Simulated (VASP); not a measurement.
Input of a VASP 6.6.1 run:

The input INCAR:

```
PREC = Accurate ; ENCUT = 500
EDIFF = 1E-6 ; ISMEAR = -1
SIGMA = 0.05 ; LREAL = F
LASPH = T ; NELM = 120
ALGO = Normal ; ISIF = 2
LWAVE = F ; LCHARG = F
GGA = B5 ; ALDAX = 1.0
AGGAX = 1.0 ; AGGAC = 1.0
ALDAC = 0.0 ; IVDW = 13
VDW_S6 = 1.0 ; VDW_S8 = 2.34076671
VDW_A1 = 0.44488865 ; VDW_A2 = 4.0933009
NBANDS = 11 ; GGA_COMPAT = F
```

KPOINTS

```
Automatic mesh
0
Gamma
  8 8 8
```

Contents of POSCAR:

```
AlAs
1.0
    0.0000000000      2.8676463766      2.8676463766
    2.8676463766      0.0000000000      2.8676463766
    2.8676463766      2.8676463766      0.0000000000
As Al
1 1
Direct
    0.7500000000      0.7500000000      0.7500000000
    0.0000000000      0.0000000000      0.0000000000
```

Potentials or basis: VASP PAW PBE potentials, release 64 (As, Al).

Command:

```console
$ cat potpaw_PBE.64/As/POTCAR potpaw_PBE.64/Al/POTCAR > POTCAR
$ mpirun -np 1 vasp_std > vasp.out
```

What does it give for the band gap on the k mesh?

1.75 eV (least direct gap 1.79 eV).

Predict the pressure.

-2.3 GPa.

What does it give for the dispersion energy per atom?

-0.612 eV.

Caveat: the PAW data sets were made with another functional, which shifts forces and pressure a little. BLYP gaps usually lie below the measured ones, often by a third to a half.

Cost: the BLYP+D4 single point behind this (2 atoms in its input) took 40 s (wall time) on one MPI rank of Intel Xeon 8259CL. The host was shared, so the time is rough.
